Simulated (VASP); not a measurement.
# HW4C4 in VASP: a series of runs

The runs below take HW4C4 through single point, with PBE.

All numbers are computed with VASP 6.6.1; they aren't measurements. Logs are shortened: lines on timing, memory, paths and dates and some standing lists are left out, and cuts for length are marked.

## (1) The cell of the first run

The cell holds a slab with vacuum, 18 atoms: a = 5.787 Å, b = 5.787 Å, c = 17.247 Å, α = 90.00°, β = 90.00°, γ = 120.00°.

## (2) Single point, PBE

INCAR reads:

```
  PREC = Accurate
  ENCUT = 520
  EDIFF = 1E-6
  ISMEAR = -1
  SIGMA = 0.05
  LREAL = Auto
  LASPH = T
  NELM = 80
  ALGO = Normal
  ISIF = 2
  LWAVE = F
  LCHARG = T
  GGA = PE
  LELF = T
  LVHAR = T
  NBANDS = 88
```

KPOINTS reads:

```
regular mesh
0
Gamma
  4 4 1
```

POSCAR reads:

```
HW4C4
1.0
    5.7868000000      0.0000000000      0.0000000000
   -2.8934000000      5.0115160000      0.0000000000
    0.0000000000      0.0000000000     17.2472500000
W C H
8 8 2
Direct
    0.0000000000      0.0000000000      0.0579802577
   -0.0177405268     -0.0001596323      0.2240081752
    0.0000000000      0.5000000000      0.0579802577
   -0.0147024385      0.5023563728      0.2220127267
    0.5000000000      0.0000000000      0.0579802577
    0.4865743358      0.0014468676      0.2245096465
    0.5000000000      0.5000000000      0.0579802577
    0.4861849365      0.5004088583      0.2246300135
    0.3292087451      0.1671456302      0.1343922075
    0.3041794845      0.1628792565      0.2892149183
    0.3310556217      0.6686212316      0.1337375524
    0.3038276104      0.6612831327      0.2881948716
    0.8277087011      0.1680112365      0.1354008320
    0.8174598018      0.1759236127      0.2955912972
    0.8269415422      0.6682578685      0.1354293583
    0.8139759509      0.6672807190      0.2965132992
    0.8028887608      0.2286689297      0.3554978330
    0.7868425434      0.6483325604      0.3608684863
```

Potentials or basis: VASP PAW PBE potentials, release 64 (W_sv, C, H).

On the command line:

```console
$ cat potpaw_PBE.64/W_sv/POTCAR potpaw_PBE.64/C/POTCAR potpaw_PBE.64/H/POTCAR > POTCAR
$ mpirun -np 1 vasp_std > vasp.out
```

OUTCAR:

```text
PREC = Accurate
   ENCUT = 520
   EDIFF = 1E-6
   ISMEAR = -1
   LREAL = Auto
   LASPH = T
   NELM = 80
   ISIF = 2
   GGA = PE

 ion  position               nearest neighbor table
   1  0.000  0.000  0.058-   9 2.11  15 2.13  13 2.17   2 2.87   5 2.89   5 2.89   3 2.89   3 2.89
                             7 2.89   7 2.89
   2  0.982  1.000  0.224-  10 1.97  16 2.08  14 2.11  13 2.23  15 2.26   9 2.33   1 2.87   6 2.87
                             8 2.88   4 2.89   4 2.90   8 2.91   6 2.91
   3  0.000  0.500  0.058-  11 2.11  13 2.13  15 2.17   4 2.83   7 2.89   7 2.89   5 2.89   1 2.89
                             1 2.89   5 2.89
   4  0.985  0.502  0.222-  12 1.96  14 2.07  16 2.12  15 2.21  13 2.25  11 2.31   3 2.83   8 2.88
                             2 2.89   6 2.89   6 2.89   2 2.90   8 2.90
   5  0.500  0.000  0.058-  11 2.11  13 2.12   9 2.15   6 2.87   1 2.89   1 2.89   3 2.89   7 2.89
                             7 2.89   3 2.89
   6  0.487  0.001  0.225-  12 2.03  10 2.05  14 2.06   9 2.24  11 2.29  13 2.30   2 2.87   5 2.87
                             8 2.89   4 2.89   4 2.89   8 2.90   2 2.91
   7  0.500  0.500  0.058-  15 2.11   9 2.13  11 2.14   8 2.88   3 2.89   3 2.89   5 2.89   5 2.89
                             1 2.89   1 2.89
   8  0.486  0.500  0.225-  10 2.03  12 2.04  16 2.06  11 2.25   9 2.28  15 2.30   7 2.88   2 2.88
                             4 2.88   6 2.89   6 2.90   4 2.90   2 2.91
   9  0.329  0.167  0.134-   1 2.11   7 2.13   5 2.15   6 2.24   8 2.28   2 2.33
  10  0.304  0.163  0.289-   2 1.97   8 2.03   6 2.05
  11  0.331  0.669  0.134-   3 2.11   5 2.11   7 2.14   8 2.25   6 2.29   4 2.31
  12  0.304  0.661  0.288-   4 1.96   6 2.03   8 2.04
  13  0.828  0.168  0.135-   5 2.12   3 2.13   1 2.17   2 2.23   4 2.25   6 2.30
  14  0.817  0.176  0.296-  17 1.09   6 2.06   4 2.07   2 2.11
  15  0.827  0.668  0.135-   7 2.11   1 2.13   3 2.17   4 2.21   2 2.26   8 2.30
  16  0.814  0.667  0.297-  18 1.12   8 2.06   2 2.08   4 2.12
  17  0.803  0.229  0.355-  14 1.09
  18  0.787  0.648  0.361-  16 1.12

  LATTYP: Found a hexagonal cell.
 ALAT       =     5.7868000000
 C/A-ratio  =     2.9804468791

  Lattice vectors:

 A1 = (   5.7868000000,   0.0000000000,   0.0000000000)
 A2 = (  -2.8934000000,   5.0115160000,   0.0000000000)
 A3 = (   0.0000000000,   0.0000000000,  17.2472500000)

Analysis of symmetry for initial positions (statically):
=====================================================================
 Subroutine PRICEL returns:
 Original cell was already a primitive cell.

 Routine SETGRP: Setting up the symmetry group for a
 hexagonal supercell.

 Subroutine GETGRP returns: Found  1 space group operations
 (whereof  1 operations were pure point group operations)
 out of a pool of 24 trial point group operations.

The static configuration has the point symmetry C_1 .

Analysis of symmetry for dynamics (positions and initial velocities):
=====================================================================
 Subroutine PRICEL returns:
 Original cell was already a primitive cell.

 Routine SETGRP: Setting up the symmetry group for a
 hexagonal supercell.

 Subroutine GETGRP returns: Found  1 space group operations
 (whereof  1 operations were pure point group operations)
 out of a pool of 24 trial point group operations.

The dynamic configuration has the point symmetry C_1 .

 Subroutine INISYM returns: Found  1 space group operations
 (whereof  1 operations are pure point group operations),
 and found     1 'primitive' translations

----------------------------------------------------------------------------------------

                                     Primitive cell

  volume of cell :     500.1813

  direct lattice vectors                    reciprocal lattice vectors
     5.786800000  0.000000000  0.000000000     0.172807078  0.099770209  0.000000000
    -2.893400000  5.011516000  0.000000000     0.000000000  0.199540419  0.000000000
     0.000000000  0.000000000 17.247250000     0.000000000  0.000000000  0.057980258

  length of vectors
     5.786800000  5.786800167 17.247250000     0.199540424  0.199540419  0.057980258

  position of ions in fractional coordinates (direct lattice)
     0.000000000  0.000000000  0.057980258
     0.982259473  0.999840368  0.224008175
     0.000000000  0.500000000  0.057980258
     0.985297561  0.502356373  0.222012727
     0.500000000  0.000000000  0.057980258
     0.486574336  0.001446868  0.224509647
[... 10 lines left out ...]
     0.802888761  0.228668930  0.355497833
     0.786842543  0.648332560  0.360868486

  ion indices of the primitive-cell ions
   primitive index   ion index
                 1           1
                 2           2
                 3           3
                 4           4
                 5           5
                 6           6
[... 10 lines left out ...]
                17          17
                18          18

----------------------------------------------------------------------------------------

 KPOINTS: regular mesh

Automatic generation of k-mesh.
 Grid dimensions read from file:
 generate k-points for:    4    4    1

 Generating k-lattice:

  Cartesian coordinates                     Fractional coordinates (reciprocal lattice)
     0.043201770  0.024942552  0.000000000     0.250000000  0.000000000  0.000000000
     0.000000000  0.049885105  0.000000000     0.000000000  0.250000000  0.000000000
     0.000000000  0.000000000  0.057980258     0.000000000  0.000000000  1.000000000

  Length of vectors
     0.049885106  0.049885105  0.057980258

  Shift w.r.t. Gamma in fractional coordinates (k-lattice)
     0.000000000  0.000000000  0.000000000

 Subroutine IBZKPT returns following result:
 ===========================================

 Found     10 irreducible k-points:

 Following reciprocal coordinates:
            Coordinates               Weight
  0.000000  0.000000  0.000000      1.000000
  0.250000 -0.000000  0.000000      2.000000
  0.000000  0.250000  0.000000      2.000000
 -0.250000  0.250000  0.000000      2.000000
  0.500000 -0.000000  0.000000      1.000000
  0.000000  0.500000  0.000000      1.000000
  0.500000  0.500000  0.000000      1.000000
  0.250000  0.250000  0.000000      2.000000
 -0.250000  0.500000  0.000000      2.000000
  0.500000  0.250000  0.000000      2.000000
   k-points           NKPTS =     10   k-points in BZ     NKDIM =     10   number of bands    NBANDS=     88
   number of dos      NEDOS =    301   number of ions     NIONS =     18
   total plane-waves  NPLWV = 294912
   dimension x,y,z NGX =    48 NGY =   48 NGZ =  128
   dimension x,y,z NGXF=    96 NGYF=   96 NGZF=  256
   ions per type =               8   8   2
   NGX,Y,Z   is equivalent  to a cutoff of  13.79, 13.79, 12.34 a.u.
   NGXF,Y,Z  is equivalent  to a cutoff of  27.58, 27.58, 24.68 a.u.
 SYSTEM =  unknown system
   PREC   = accura    normal or accurate (medium, high low for compatibility)
   ISTART =      0    job   : 0-new  1-cont  2-samecut
   ICHARG =      2    charge: 1-file 2-atom 10-const
   ISPIN  =      1    spin polarized calculation?
   LNONCOLLINEAR =      F non collinear calculations
   LSORBIT =      F    spin-orbit coupling
   LASPH  =      T    aspherical Exc in radial PAW
   ENCUT  =  520.0 eV  38.22 Ry    6.18 a.u.  10.76 10.76 32.07*2*pi/ulx,y,z
   NELM   =     80;   NELMIN=  2; NELMDL= -5     # of ELM steps
   EDIFF  = 0.1E-05   stopping-criterion for ELM
   LREAL  =      T    real-space projection
   EDIFFG = 0.1E-04   stopping-criterion for IOM
   NSW    =      0    number of steps for IOM
   IBRION =     -1    ionic relax: 0-MD 1-quasi-New 2-CG
   NFREE  =      0    steps in history (QN), initial steepest desc. (CG)
   ISIF   =      2    stress and relaxation
   ISYM   =      2    0-nonsym 1-usesym 2-fastsym
   POTIM  = 0.5000    time-step for ionic-motion
   TEBEG  =    0.0;   TEEND  =   0.0 temperature during run
   PSTRESS=    0.0 pullay stress
   NELECT =     146.0000    total number of electrons
   NUPDOWN=      -1.0000    fix difference up-down
   EMIN   =  10.00;   EMAX   =-10.00  energy-range for DOS
   EFERMI =   0.00;   METHOD = LEGACY
   ISMEAR =    -1;   SIGMA  =   0.05  broadening in eV -4-tet -1-fermi 0-gaus
   EFERMI_NEDOS =   21; number of points for ismear=-14 and -15
   IALGO  =     38    algorithm
   IMIX   =      4    mixing-type and parameters
     AMIX     =   0.40;   BMIX     =  1.00
     AMIX_MAG =   1.60;   BMIX_MAG =  1.00
  volume/ion in A,a.u.               =      27.79       187.52
  Fermi-wavevector in a.u.,A,eV,Ry     =   1.085967  2.052180 16.045682  1.179324
  Thomas-Fermi vector in A             =   2.222093
   LORBIT       =      0    0 simple, 1 ext, 2 COOP (PROOUT), +10 PAW based schemes
   GGA     = PE    functional components
   LHFCALC =     F    Hartree Fock is set to
   AEXX    =    0.0000 exact exchange contribution
   IVDW    =     0    specifies the selected vdW correction
   LEPSILON=     F    determine dielectric tensor
   LRPA    =     F    only Hartree local field effects (RPA)
 non-spin polarized calculation
  energy-cutoff  :      520.00
  volume of cell :      500.18
 maximum number of plane-waves:     13488
 NGX is ok and might be reduce to    48

 number of electron     145.9999994 magnetization

 Free energy of the ion-electron system (eV)
  ---------------------------------------------------
  ext. energy  EPLUGINS =         0.00000000
  ---------------------------------------------------
  free energy    TOTEN  =      -171.57470394 eV

  energy without entropy =     -171.49918934  energy(sigma->0) =     -171.53694664

 E-fermi :   0.2031     XC(G=0):  -5.8547

 val. band max:        0.1718592189   @ k =   0.2500   0.2500   0.0000
 cond. band min:       0.2501568988   @ k =   0.0000   0.2500   0.0000
 fundamental gap:      0.0782976799
 Fermi energy:         0.2030938214

 k-point     1 :       0.0000    0.0000    0.0000
  band No.  band energies     occupation
      1     -73.5874      2.00000
      2     -73.5318      2.00000
      3     -73.5264      2.00000
      4     -73.5246      2.00000
      5     -73.4417      2.00000
      6     -73.4015      2.00000
[... 869 lines left out ...]
     84       2.8454      0.00000
     85       3.4164      0.00000
 [bands above 85 left out]

------------------------ aborting loop because EDIFF is reached ----------------------------------------

  FORCE on cell =-STRESS in cart. coord.  units (eV):
  Direction    XX          YY          ZZ          XY          YZ          ZX
  --------------------------------------------------------------------------------------
  -------------------------------------------------------------------------------------
  Total        8.7340606      9.0147809      0.5450888      2.4387578     -1.2269446      4.5359130
  in kB       27.9768834     28.8760846      1.7460246      7.8118125     -3.9301405     14.5294055
  external PRESSURE =      19.5329975 kB  Pullay stress =       0.0000000 kB

 VOLUME and BASIS-vectors are now :
 -----------------------------------------------------------------------------
  energy-cutoff  :      520.00
  volume of cell :      500.18
      direct lattice vectors                 reciprocal lattice vectors
     5.786800000  0.000000000  0.000000000     0.172807078  0.099770209  0.000000000
    -2.893400000  5.011516000  0.000000000     0.000000000  0.199540419  0.000000000
     0.000000000  0.000000000 17.247250000     0.000000000  0.000000000  0.057980258

 POSITION                                       TOTAL-FORCE (eV/Angst)
 -----------------------------------------------------------------------------------
      0.00000      0.00000      1.00000        -0.340879      0.025966      0.093015
      2.79120      5.01072      3.86352         0.037432      0.082846     -0.132093
     -1.44670      2.50576      1.00000        -0.313444      0.056700     -0.146324
      4.24820      2.51757      3.82911         0.093210      0.010318     -0.092773
      2.89340      0.00000      1.00000        -0.246806      0.080791     -0.091456
      2.81152      0.00725      3.87217         0.038595      0.011210     -0.032409
[... 10 lines left out ...]
      3.98453      1.14598      6.13136         0.293895     -0.519628      0.203990
      2.67741      3.24913      6.22399         0.182578      0.159720     -0.764188
 -----------------------------------------------------------------------------------
    total drift:                               -0.015396      0.007144      0.017818

  FREE ENERGIE OF THE ION-ELECTRON SYSTEM (eV)
  ---------------------------------------------------
  free  energy   TOTEN  =      -171.5747039395 eV

  energy  without entropy=     -171.4991893428  energy(sigma->0) =     -171.53694664
```

Run time: 20 min. Hardware: 1 thread of AMD EPYC 7R13 (Zen 3), shared host; peak memory 0.74 GiB.

Results:

| Property | Result |
| --- | --- |
| Free energy | -171.5747 eV |
| Largest force | 0.802 eV/Å |
| Band gap on the k mesh | zero (bands 73 and 74 overlap by 0.82 eV) |

Forces in eV/Å, atoms in the order of the input:
```
W   -0.341  0.026  0.093
W    0.037  0.083 -0.132
W   -0.313  0.057 -0.146
W    0.093  0.010 -0.093
W   -0.247  0.081 -0.091
W    0.039  0.011 -0.032
W   -0.207  0.006 -0.069
W    0.035 -0.003 -0.072
C    0.022  0.004  0.000
C    0.071 -0.007  0.111
C    0.031  0.012  0.006
C    0.093  0.015  0.140
C    0.007 -0.001  0.000
C    0.020  0.053  0.113
C    0.027  0.003 -0.046
C    0.156  0.011  0.778
H    0.294 -0.520  0.204
H    0.183  0.160 -0.764
```

Levels at points of the mesh, in eV from the Fermi level:
| k point | band 70 | band 71 | band 72 | band 73 | band 74 | band 75 | band 76 | band 77 |
| --- | --- | --- | --- | --- | --- | --- | --- | --- |
| (0.00, 0.00, 0.00) | -0.11 | 0.43 | 0.58 | 0.58 | 0.61 | 0.64 | 1.37 | 1.65 |
| (0.50, 0.00, 0.00) | -0.95 | -0.66 | -0.42 | -0.17 | 0.06 | 0.16 | 1.39 | 1.57 |
| (0.00, 0.50, 0.00) | -0.94 | -0.62 | -0.56 | -0.18 | -0.11 | 0.98 | 1.05 | 1.54 |
| (0.50, 0.50, 0.00) | -0.94 | -0.65 | -0.58 | -0.28 | -0.23 | 1.14 | 1.23 | 1.58 |

Caveat: there is no dipole correction, which matters where the two faces differ; spin-orbit coupling is left out, which moves the levels of the heavy elements.

(Continued in part 2 of 2.)

The gap in the log of VASP goes by the Fermi energy; the results here count the filled bands.